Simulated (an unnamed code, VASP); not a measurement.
One calculation of Al2RhI4, two programs

```
Al Rh I
1.0
     4.09258    0.00000    0.00000
    -2.04629    3.54428    0.00000
     0.00000    0.00000   16.62691
Al Rh I
2 1 4
Direct
  0.33333 0.66667 0.77842
  0.00000 0.00000 0.24523
  0.33333 0.66667 0.52969
  0.33333 0.66667 0.36633
  0.00000 0.00000 0.59153
  0.00000 0.00000 0.88976
  0.33333 0.66667 0.13304
```

Change from the starting cell: species swapped into the Nb2CuS4 type (P3m1, No. 156).

Alike in both runs: task single point; functional PBE; k mesh 6 × 6 × 1; occupations gaussian, width 0.1 eV; collinear spin.

|  | VASP | unnamed code |
| --- | --- | --- |
| version | VASP 6.6.1 | unnamed code |
| potentials or method | VASP PAW PBE potentials, release 64 (Al, Rh_pv, I), cutoff 500 eV | scalar-relativistic, plane waves, PAW |
| valence electrons in the cell | 49 | 91 |

```tsv
	VASP	unnamed code	unnamed code less VASP
gap on the k mesh at the Fermi level (eV)	none	none	-
pressure (GPa)	0.0	0.1	+0.04
traceless stress, the component that is largest in VASP (GPa)	0.21	0.21	-0.002
rms of the force components (eV/Å)	0.034	0.035	+0.0011
net moment per atom (μB)	0.11	0.11	0.000
size of the moment on the site where the two differ most (μB)	0.05	0.08	+0.034
```

Site moments also hang on the region over which each program counts them. Atom by atom the forces differ by 0.006 eV/Å (rms over components). A gap of «none» marks a metal or a gap that the smearing closes. VASP's potentials hold 49 valence electrons a cell and the unnamed code's 91, so a difference there can come from the potentials and not from the codes.

The k mesh is coarse, so the values compare programs but aren't converged. Neither program's run includes spin-orbit coupling.

How long it took:

|  | VASP | unnamed code |
| --- | --- | --- |
| wall time | not given | 38 s |
| run on | 1 core | 1 thread |
| processor | Intel Xeon 6975P-C (Granite Rapids) | Arm Neoverse V1 |
| launch command | `mpirun -np 1 vasp_std > vasp.out` | `dft run input.yaml --threads 1 --pin off --max-ram 2560MiB --backend cpu --events-out ev --progress --plain --runs-dir out` |

Each time is that of a single run on a host shared with other jobs, which can slow it. A run may also have computed things that aren't shown. The unnamed code was a development build. These times show the scale of the cost.
